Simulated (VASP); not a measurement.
Al16BN15 (a cell with a defect), 32 atoms in the cell. The cell holds a defect, 32 atoms: a = 6.260 Å, b = 6.260 Å, c = 10.035 Å, α = 90.00°, β = 90.00°, γ = 120.00°. 

| Item | Value |
| --- | --- |
| Program | VASP 6.6.1 |
| Task | single point |
| Functional | LDA |
| Potentials or basis | VASP PAW LDA potentials, release 64 (Al, N, B) |
| Cutoff | 520 eV |
| k mesh | 1 × 1 × 1, shifted |
| Occupations | fermi-dirac, width 0.01 eV |
| Spin | no spin polarisation |
| Dipole correction | no |
| Charge | -2 |
| Further INCAR settings | LREAL = Auto; ALGO = Normal; EDIFF = 1e-06; NBANDS = 85; NELECT = 128.0 |

Potentials or basis: VASP PAW LDA potentials, release 64 (Al, N, B).

The run is started by

```console
$ cat potpaw_LDA.64/Al/POTCAR potpaw_LDA.64/N/POTCAR potpaw_LDA.64/B/POTCAR > POTCAR
$ mpirun -np 1 vasp_std > vasp.out
```

Hardware: 1 thread of Intel(R) Xeon(R) Processor (Emerald Rapids), with other jobs on the host.

Problem. How long does it take, and how much memory?

Solution. It took 4.9 min on 1 thread of Intel(R) Xeon(R) Processor (Emerald Rapids), with other jobs on the host, peak memory 0.4 GiB. Counts: scf iterations 16, k points 6.
